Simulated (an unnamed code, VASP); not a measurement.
## One calculation of Sb, two programs

```xyz
4
Lattice="5.1851 0.0000 0.0000 -2.5926 4.4905 0.0000 0.0000 0.0000 6.3346" Properties=species:S:1:pos:R:3 pbc="T T T"
Sb    0.0000    2.9936    3.0221
Sb    2.5926    1.4968    6.1893
Sb    2.5926    1.4968    3.3125
Sb    0.0000    2.9936    0.1452
```

Alike in both runs: functional PBEsol; k mesh 12 × 12 × 8; occupations gaussian, width 0.1 eV; no spin polarisation.

The unnamed code relaxed the structure, and its values are those at the end. VASP's run is a single point on that final structure, the one shown.

```csv
,VASP,unnamed code
version,VASP 6.6.1,unnamed code
potentials or method,"VASP PAW PBE potentials, release 64 (Sb)","scalar-relativistic, plane waves, PAW"
plane-wave cutoff (eV),520,420
valence electrons in the cell,20,60
```

|  | VASP | unnamed code | unnamed code less VASP |
| --- | --- | --- | --- |
| gap on the k mesh at the Fermi level (eV) | none | none | - |
| pressure (GPa) | 0.1 | 0.0 | -0.13 |
| rms of the force components (eV/Å) | 0.017 | 0.001 | -0.0159 |

VASP's potentials were made for PBE, not for PBEsol. A gap of «none» marks a metal or a gap that the smearing closes. VASP's potentials hold 20 valence electrons a cell and the unnamed code's 60, so a difference there can come from the potentials and not from the codes.

Spin-orbit coupling is off throughout.
